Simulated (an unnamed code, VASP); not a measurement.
**GaCo: VASP beside the unnamed code**

```
Ga Co
1.0
     2.93809    0.00000    0.00000
     0.00000    2.93809    0.00000
     0.00000    0.00000    2.93809
Ga Co
1 1
Direct
  0.50000 0.50000 0.50000
  0.00000 0.00000 0.00000
```

Alike in both runs: task single point; functional PBE; k mesh 20 × 20 × 20; occupations gaussian, width 0.1 eV; collinear spin.

```csv
,VASP,unnamed code
version,VASP 6.6.1,unnamed code
potentials or method,"VASP PAW PBE potentials, release 64 (Ga_d, Co)","scalar-relativistic, plane waves, PAW"
plane-wave cutoff (eV),520,420
valence electrons in the cell,22,30
```

```csv
,VASP,unnamed code,unnamed code less VASP
gap on the k mesh at the Fermi level (eV),none,none,-
pressure (GPa),-8.6,-8.8,-0.19
net moment per atom (μB),0.08,0.08,+0.003
size of the moment on the site where the two differ most (μB),0.18,0.19,+0.012
```

Site moments also hang on the region over which each program counts them. A gap of «none» marks a metal or a gap that the smearing closes. With one functional, cell and mesh, what is left measures potentials, basis and numerics. VASP's potentials hold 22 valence electrons a cell and the unnamed code's 30, so a difference there can come from the potentials and not from the codes.

Cost of the runs:

|  | VASP | unnamed code |
| --- | --- | --- |
| wall time | not given | 26 s |
| run on | 1 core | 1 thread |
| processor | Intel Xeon Platinum 8259CL (Skylake/Cascade Lake) | Arm Neoverse V2 |
| launch command | `mpirun -np 1 vasp_std > vasp.out` | `dft run input.yaml --threads 1 --pin off --max-ram 2560MiB --backend cpu --events-out ev --progress --plain --runs-dir out` |

Each run was timed once on a host shared with other jobs, which can slow it. A run may also have computed things that aren't shown. The unnamed code was a development build. These times show the scale of the cost.
